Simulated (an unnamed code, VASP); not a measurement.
CsCl in VASP and in the unnamed code

```xyz
2
Lattice="3.9692 0.0000 0.0000 0.0000 3.9692 0.0000 0.0000 0.0000 3.9692" Properties=species:S:1:pos:R:3 pbc="T T T"
Cs    0.0000    0.0000    0.0000
Cl    1.9846    1.9846    1.9846
```

Alike in both runs: functional LDA; k mesh 10 × 10 × 10; occupations fermi-dirac, width 0.05 eV; no spin polarisation.

The unnamed code relaxed the structure, and its values are those at the end. VASP's run is a single point on that final structure, the one shown.

|  | VASP | unnamed code |
| --- | --- | --- |
| version | VASP 6.6.1 | unnamed code |
| potentials or method | VASP PAW LDA potentials, release 64 (Cs_sv, Cl) | PAW with the unnamed code's default frozen-core files, scalar-relativistic |
| plane-wave cutoff (eV) | 500 | 420 |
| valence electrons in the cell | 16 | 16 |

```tsv
	VASP	unnamed code	unnamed code less VASP
pressure (GPa)	0.1	0.0	-0.10
```

LDA's correlation is that of Perdew and Zunger in VASP and of Perdew and Wang (1992) in the unnamed code.

Neither program's run includes spin-orbit coupling.

How long it took:

- unnamed code: 5.6 s of wall time on 1 thread of an Intel Xeon 6975P-C (Granite Rapids), started by `dft run input.yaml --threads 1 --pin off --max-ram 3072MiB --backend cpu --events-out ev --progress --plain --runs-dir out`.

Each time is that of a single run on a host shared with other jobs, which can slow it. The unnamed code's time covers its whole relaxation, of 5 steps. The unnamed code was a development build.
